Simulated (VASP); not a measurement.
# Ru (P6_3/mmc) in VASP: relaxation of shape and atoms at fixed volume with PBEsol

Aim: the relaxation of shape and atoms at fixed volume of Ru with PBEsol.

Program: VASP 6.6.1. These are calculated values, not measurements. Logs are shortened: lines on timing, memory, paths and dates and some standing lists are left out, and cuts for length are marked.

## 1. The cell of the first run

It takes space group P6_3/mmc (No. 194, hexagonal). Conventional cell: a = 2.318 Å, b = 2.318 Å, c = 3.664 Å, α = 90.00°, β = 90.00°, γ = 120.00°. Ru (site symmetry -6m2) has 12 Ru at 2.27 to 2.32 Å within 3.0 Å.

## 2. Relaxation of shape and atoms at fixed volume, PBEsol

Contents of INCAR:

```
SYSTEM = Ru
PREC = Accurate
ENCUT = 600
EDIFF = 1E-6
ISMEAR = -1
SIGMA = 0.05
LREAL = .FALSE.
LASPH = .TRUE.
NELM = 80
ALGO = Normal
ISIF = 4
LWAVE = .FALSE.
LCHARG = .FALSE.
GGA = PS
IBRION = 2
NSW = 50
EDIFFG = -0.005
```

Contents of KPOINTS:

```
Automatic mesh
0
G
  18 18 10
  0 0 0
```

Contents of POSCAR:

```
Ru
1.0
    2.3179002106      0.0000000000      0.0000000000
   -1.1589501053      2.0073604658      0.0000000000
    0.0000000000      0.0000000000      3.6640026939
Ru
2
Direct
    0.3333333333      0.6666666667      0.2500000000
    0.6666666667      0.3333333333      0.7500000000
```

Potentials or basis: VASP PAW PBE potentials, release 64 (Ru_pv).

Launch:

```
$ cat potpaw_PBE.64/Ru_pv/POTCAR > POTCAR
$ mpirun -np 1 vasp_std > vasp.out
```

OUTCAR:

```text
SYSTEM = Ru
   PREC = Accurate
   ENCUT = 600
   EDIFF = 1E-6
   ISMEAR = -1
   LREAL = .FALSE.
   LASPH = .TRUE.
   NELM = 80
   ISIF = 4
   GGA = PS
   IBRION = 2
   NSW = 50
   EDIFFG = -0.005

 ion  position               nearest neighbor table
   1  0.333  0.667  0.250-   2 2.27   2 2.27   2 2.27   2 2.27   2 2.27   2 2.27   2 3.24   2 3.24
                             2 3.24   2 3.24   2 3.24   2 3.24
   2  0.667  0.333  0.750-   1 2.27   1 2.27   1 2.27   1 2.27   1 2.27   1 2.27   1 3.24   1 3.24
                             1 3.24   1 3.24   1 3.24   1 3.24

  LATTYP: Found a hexagonal cell.
 ALAT       =     2.3179002106
 C/A-ratio  =     1.5807422067

  Lattice vectors:

 A1 = (   2.3179002106,   0.0000000000,   0.0000000000)
 A2 = (  -1.1589501053,   2.0073604658,   0.0000000000)
 A3 = (   0.0000000000,   0.0000000000,   3.6640026939)

Analysis of symmetry for initial positions (statically):
=====================================================================
 Subroutine PRICEL returns:
 Original cell was already a primitive cell.

 Routine SETGRP: Setting up the symmetry group for a
 hexagonal supercell.

 Subroutine GETGRP returns: Found 24 space group operations
 (whereof 12 operations were pure point group operations)
 out of a pool of 24 trial point group operations.

The static configuration has the point symmetry D_3d.
 The point group associated with its full space group is D_6h.

Analysis of symmetry for dynamics (positions and initial velocities):
=====================================================================
 Subroutine PRICEL returns:
 Original cell was already a primitive cell.

 Routine SETGRP: Setting up the symmetry group for a
 hexagonal supercell.

 Subroutine GETGRP returns: Found 24 space group operations
 (whereof 12 operations were pure point group operations)
 out of a pool of 24 trial point group operations.

The dynamic configuration has the point symmetry D_3d.
 The point group associated with its full space group is D_6h.

 Subroutine INISYM returns: Found 24 space group operations
 (whereof 12 operations are pure point group operations),
 and found     1 'primitive' translations

----------------------------------------------------------------------------------------

                                     Primitive cell

  volume of cell :      17.0481

  direct lattice vectors                    reciprocal lattice vectors
     2.317900211  0.000000000  0.000000000     0.431424958  0.249083315  0.000000000
    -1.158950105  2.007360466  0.000000000     0.000000000  0.498166631  0.000000000
     0.000000000  0.000000000  3.664002694     0.000000000  0.000000000  0.272925564

  length of vectors
     2.317900211  2.317900211  3.664002694     0.498166631  0.498166631  0.272925564

  position of ions in fractional coordinates (direct lattice)
     0.333333333  0.666666667  0.250000000
     0.666666667  0.333333333  0.750000000

  ion indices of the primitive-cell ions
   primitive index   ion index
                 1           1
                 2           2

----------------------------------------------------------------------------------------

 KPOINTS: Automatic mesh

Automatic generation of k-mesh.
 Grid dimensions read from file:
 generate k-points for:   18   18   10

 Generating k-lattice:

  Cartesian coordinates                     Fractional coordinates (reciprocal lattice)
     0.023968053  0.013837962  0.000000000     0.055555556  0.000000000  0.000000000
     0.000000000  0.027675924  0.000000000     0.000000000  0.055555556  0.000000000
     0.000000000  0.000000000  0.027292556     0.000000000  0.000000000  0.100000000

  Length of vectors
     0.027675924  0.027675924  0.027292556

  Shift w.r.t. Gamma in fractional coordinates (k-lattice)
     0.000000000  0.000000000  0.000000000

 Subroutine IBZKPT returns following result:
 ===========================================

 Found    222 irreducible k-points:

 Following reciprocal coordinates:
            Coordinates               Weight
  0.000000  0.000000  0.000000      1.000000
  0.055556  0.000000  0.000000      6.000000
  0.111111  0.000000  0.000000      6.000000
  0.166667  0.000000  0.000000      6.000000
  0.222222  0.000000  0.000000      6.000000
  0.277778  0.000000  0.000000      6.000000
[... 16 lines left out ...]
  0.333333  0.111111  0.000000     12.000000
  0.388889  0.111111  0.000000     12.000000
 [... further k-points ...]
   k-points           NKPTS =    222   k-points in BZ     NKDIM =    222   number of bands    NBANDS=     18
   number of dos      NEDOS =    301   number of ions     NIONS =      2
   total plane-waves  NPLWV =  12000
   dimension x,y,z NGX =    20 NGY =   20 NGZ =   30
   dimension x,y,z NGXF=    40 NGYF=   40 NGZF=   60
   ions per type =               2
   NGX,Y,Z   is equivalent  to a cutoff of  14.34, 14.34, 13.61 a.u.
   NGXF,Y,Z  is equivalent  to a cutoff of  28.69, 28.69, 27.22 a.u.
 SYSTEM =  Ru
   PREC   = accura    normal or accurate (medium, high low for compatibility)
   ISTART =      0    job   : 0-new  1-cont  2-samecut
   ICHARG =      2    charge: 1-file 2-atom 10-const
   ISPIN  =      1    spin polarized calculation?
   LNONCOLLINEAR =      F non collinear calculations
   LSORBIT =      F    spin-orbit coupling
   LASPH  =      T    aspherical Exc in radial PAW
   ENCUT  =  600.0 eV  44.10 Ry    6.64 a.u.   4.63  4.63  7.32*2*pi/ulx,y,z
   NELM   =     80;   NELMIN=  2; NELMDL= -5     # of ELM steps
   EDIFF  = 0.1E-05   stopping-criterion for ELM
   LREAL  =      F    real-space projection
   EDIFFG = -.5E-02   stopping-criterion for IOM
   NSW    =     50    number of steps for IOM
   IBRION =      2    ionic relax: 0-MD 1-quasi-New 2-CG
   NFREE  =      1    steps in history (QN), initial steepest desc. (CG)
   ISIF   =      4    stress and relaxation
   ISYM   =      2    0-nonsym 1-usesym 2-fastsym
   POTIM  = 0.5000    time-step for ionic-motion
   TEBEG  =    0.0;   TEEND  =   0.0 temperature during run
   PSTRESS=    0.0 pullay stress
   NELECT =      28.0000    total number of electrons
   NUPDOWN=      -1.0000    fix difference up-down
   EMIN   =  10.00;   EMAX   =-10.00  energy-range for DOS
   EFERMI =   0.00;   METHOD = LEGACY
   ISMEAR =    -1;   SIGMA  =   0.05  broadening in eV -4-tet -1-fermi 0-gaus
   EFERMI_NEDOS =   21; number of points for ismear=-14 and -15
   IALGO  =     38    algorithm
   IMIX   =      4    mixing-type and parameters
     AMIX     =   0.40;   BMIX     =  1.00
     AMIX_MAG =   1.60;   BMIX_MAG =  1.00
  volume/ion in A,a.u.               =       8.52        57.52
  Fermi-wavevector in a.u.,A,eV,Ry     =   1.931533  3.650069 50.760903  3.730821
  Thomas-Fermi vector in A             =   2.963500
   LORBIT       =      0    0 simple, 1 ext, 2 COOP (PROOUT), +10 PAW based schemes
   GGA     = PS    functional components
   LHFCALC =     F    Hartree Fock is set to
   AEXX    =    0.0000 exact exchange contribution
   IVDW    =     0    specifies the selected vdW correction
   LEPSILON=     F    determine dielectric tensor
   LRPA    =     F    only Hartree local field effects (RPA)
 conjugate gradient relaxation of ions
 non-spin polarized calculation
  energy-cutoff  :      600.00
  volume of cell :       17.05
 maximum number of plane-waves:       586
 NGX is ok and might be reduce to    20

--------------------------------------- Ionic step        1  -------------------------------------------

 number of electron      28.0000002 magnetization

 Free energy of the ion-electron system (eV)
  ---------------------------------------------------
  ext. energy  EPLUGINS =         0.00000000
  ---------------------------------------------------
  free energy    TOTEN  =       -11.65744994 eV

  energy without entropy =      -11.65061089  energy(sigma->0) =      -11.65403042

------------------------ aborting loop because EDIFF is reached ----------------------------------------

  FORCE on cell =-STRESS in cart. coord.  units (eV):
  Direction    XX          YY          ZZ          XY          YZ          ZX
  --------------------------------------------------------------------------------------
  -------------------------------------------------------------------------------------
  Total       45.5015082     45.5015082     48.2883638      0.0000000      0.0000000     -0.0000000
  in kB     4276.2244109   4276.2244108   4538.1326554      0.0000000      0.0000000     -0.0000000
  external PRESSURE =    4363.5271591 kB  Pullay stress =       0.0000000 kB
[... 165 lines left out ...]
  energy  without entropy=      -11.6623347139  energy(sigma->0) =      -11.66634806

--------------------------------------- Ionic step        6  -------------------------------------------

 number of electron      27.9999996 magnetization

 Free energy of the ion-electron system (eV)
  ---------------------------------------------------
  ext. energy  EPLUGINS =         0.00000000
  ---------------------------------------------------
  free energy    TOTEN  =       -11.67036867 eV

  energy without entropy =      -11.66234766  energy(sigma->0) =      -11.66635817

 E-fermi :  23.2852     XC(G=0): -17.3481

 val. band max:       23.2839363410   @ k =   0.0556   0.0000   0.2000
 cond. band min:      23.2918853734   @ k =   0.2222   0.1111   0.1000
 fundamental gap:      0.0079490324
 Fermi energy:        23.2851786553

 k-point     1 :       0.0000    0.0000    0.0000
  band No.  band energies     occupation
      1     -23.6350      2.00000
      2     -19.7432      2.00000
      3     -19.7432      2.00000
      4     -19.1293      2.00000
      5     -19.1293      2.00000
      6     -19.0204      2.00000
[... 10 lines left out ...]
     17      25.4096      0.00000
     18      26.0436      0.00000
[... 466 lines left out ...]
      2     -22.1539      2.00000
      3     -21.6913      2.00000
      4     -20.9418      2.00000
      5     -20.1869      2.00000
      6     -19.8947      2.00000
[... 10 lines left out ...]
     17      30.8041      0.00000
     18      33.3225      0.00000

 [... further k-points ...]

------------------------ aborting loop because EDIFF is reached ----------------------------------------

  FORCE on cell =-STRESS in cart. coord.  units (eV):
  Direction    XX          YY          ZZ          XY          YZ          ZX
  --------------------------------------------------------------------------------------
  -------------------------------------------------------------------------------------
  Total       46.3433607     46.3433607     46.3432587      0.0000000      0.0000000     -0.0000000
  in kB     4355.3415730   4355.3415729   4355.3319874      0.0000000      0.0000000     -0.0000000
  external PRESSURE =    4355.3383778 kB  Pullay stress =       0.0000000 kB
[... 17 lines left out ...]
  FREE ENERGIE OF THE ION-ELECTRON SYSTEM (eV)
  ---------------------------------------------------
  free  energy   TOTEN  =       -11.6703686678 eV

  energy  without entropy=      -11.6623476626  energy(sigma->0) =      -11.66635817

 reached required accuracy - stopping structural energy minimisation
```

Run time: 2.8 min. Hardware: 1 thread of Intel Xeon Platinum 8259CL at 2.50GHz (Skylake/Cascade Lake), shared host; peak memory 0.19 GiB.

Results:

```
Free energy               : -11.6704 eV
Energy gained by relaxing : 6.5 meV/atom
Ionic steps               : 6
Pressure after relaxing   : 435.5 GPa
Band gap on the k mesh    : zero (bands 14 and 15 overlap by 6.46 eV)
```

The path:
| step | energy change (eV) | largest force (eV/Å) | pressure (GPa) | volume (Å³) |
| --- | --- | --- | --- | --- |
| 1 | 0.0000 | 0.0000 | 436.35 | 17.05 |
| 2 | 0.1841 | 0.0000 | 437.26 | 17.05 |
| 3 | -0.0129 | 0.0000 | 435.53 | 17.05 |
| 4 | -0.0129 | 0.0000 | 435.53 | 17.05 |
| 5 | -0.0129 | 0.0000 | 435.54 | 17.05 |
| 6 | -0.0129 | 0.0000 | 435.53 | 17.05 |

Final structure:
```
CELL_PARAMETERS angstrom
2.30702 0.00000 0.00000
-1.15351 1.99794 0.00000
0.00000 0.00000 3.69865
ATOMIC_POSITIONS crystal
Ru 0.33333 0.66667 0.25000
Ru 0.66667 0.33333 0.75000
```

Caveat: the PAW data sets were made with another functional, which shifts forces and pressure a little.
